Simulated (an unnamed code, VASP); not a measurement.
**Two plane-wave programs on Ta**

```
Ta
1.0
     2.79227   -1.84548    0.00000
     2.79227    1.84548    0.00000
     0.00000    0.00000    7.52817
Ta
4
Direct
  0.85000 0.15000 0.11700
  0.65000 0.35000 0.61700
  0.15000 0.85000 0.88300
  0.35000 0.65000 0.38300
```

Alike in both runs: task relaxation of cell and atoms; functional PBE; k mesh 6 × 6 × 2; occupations gaussian, width 0.1 eV; no spin polarisation.

```csv
,VASP,unnamed code
version,VASP 6.6.1,unnamed code
potentials or method,"VASP PAW PBE potentials, release 64 (Ta_pv)","scalar-relativistic, plane waves, PAW"
plane-wave cutoff (eV),600,420
valence electrons in the cell,44,52
```

VASP gave:

| Item | Value |
| --- | --- |
| gap on the k mesh at the Fermi level, each at its own relaxed structure (eV) | none |
| relaxed volume (Å³/atom) | 18.35 |
| relaxed length of the cell vector where the two differ most in proportion (Å) | 9.336 |

Question: Which values does the unnamed code return?

Answer: gap on the k mesh at the Fermi level, each at its own relaxed structure (eV): none; relaxed volume (Å³/atom): 18.36; relaxed length of the cell vector where the two differ most in proportion (Å): 9.309.

A gap of «none» marks a metal or a gap that the smearing closes. VASP's potentials hold 44 valence electrons a cell and the unnamed code's 52, so a difference there can come from the potentials and not from the codes.

The k mesh is coarse, so the values compare programs but aren't converged. Spin-orbit coupling is off throughout.
